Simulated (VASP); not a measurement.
A run of VASP 6.6.1:

INCAR

```
ALGO = Normal ; EDIFF = 1E-8
EFERMI = MIDGAP ; ENCUT = 840
GGA = PE ; GGA_COMPAT = False
ISIF = 2 ; ISMEAR = 0
LASPH = True ; LCHARG = False
LREAL = False ; LWAVE = False
NBANDS = 28 ; NELM = 120
PREC = Accurate ; SIGMA = 0.03
```

File KPOINTS:

```
Automatic mesh
0
Gamma
  15 15 15
  0 0 0
```

Contents of POSCAR:

```
YN
1.0
    0.0000000000      2.4385000000      2.4141150000
    2.4385000000      0.0000000000      2.4141150000
    2.4385000000      2.4385000000      0.0000000000
Y N
1 1
Direct
    0.0000000000      0.0000000000      0.0000000000
    0.5164035300      0.5164035300      0.4835964700
```

Potentials or basis: VASP PAW PBE potentials, release 64 (Y_sv, N).

Command:

```sh
$ cat potpaw_PBE.64/Y_sv/POTCAR potpaw_PBE.64/N/POTCAR > POTCAR
$ mpirun -np 1 vasp_std > vasp.out
```

Hardware: 1 thread of AMD EPYC 7R43 64-Core Processor (Zen 3), on a shared host.

Estimate the wall time of this run.

It took 15 min on 1 thread of AMD EPYC 7R43 64-Core Processor (Zen 3), on a shared host, peak memory 0.47 GiB. Counts: scf iterations 17, k points 288.
